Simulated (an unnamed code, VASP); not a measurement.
## One calculation of BeTe, two programs

```
Be Te
1.0
    -2.76666    0.04970   -2.72294
    -2.79539   -2.81477    0.07843
    -5.68841    2.83397    2.82833
Be Te
2 2
Direct
  0.87409 0.87321 0.36813
  0.38279 0.37475 0.87243
  0.00710 0.97501 0.01229
  0.48602 0.52703 0.49714
```

Change from the starting cell: cell x2, atoms moved at random (sigma 0.05 Å) and cell strained at random (1.5 %), then relaxed without symmetry.

Alike in both runs: task relaxation of cell and atoms; functional PBE; k mesh 6 × 6 × 6; occupations gaussian, width 0.1 eV; no spin polarisation.

```csv
,VASP,unnamed code
version,VASP 6.6.1,unnamed code
potentials or method,"VASP PAW PBE potentials, release 64 (Be, Te), cutoff 600 eV","scalar-relativistic, plane waves, PAW"
valence electrons in the cell,16,36
```

|  | VASP | unnamed code | unnamed code less VASP |
| --- | --- | --- | --- |
| gap on the k mesh at the Fermi level, each at its own relaxed structure (eV) | 2.01 | 2.01 | -0.005 |
| relaxed volume (Å³/atom) | 22.79 | 22.69 | -0.102 |
| relaxed cell length with the largest relative difference (Å) | 6.941 | 6.928 | -0.0128 |

VASP's potentials hold 16 valence electrons a cell and the unnamed code's 36, so a difference there can come from the potentials and not from the codes.

Spin-orbit coupling is off throughout.

Cost of the runs:

- unnamed code: 70 s of wall time on 1 thread of an Arm Neoverse V2, started by `dft run input.yaml --threads 1 --pin off --max-ram 2560MiB --backend cpu --events-out ev --progress --plain --runs-dir out`.

Each time is that of a single run on a host shared with other jobs, which can slow it. The unnamed code's time covers its whole relaxation, of 4 steps. The unnamed code was a development build. These times show the scale of the cost.
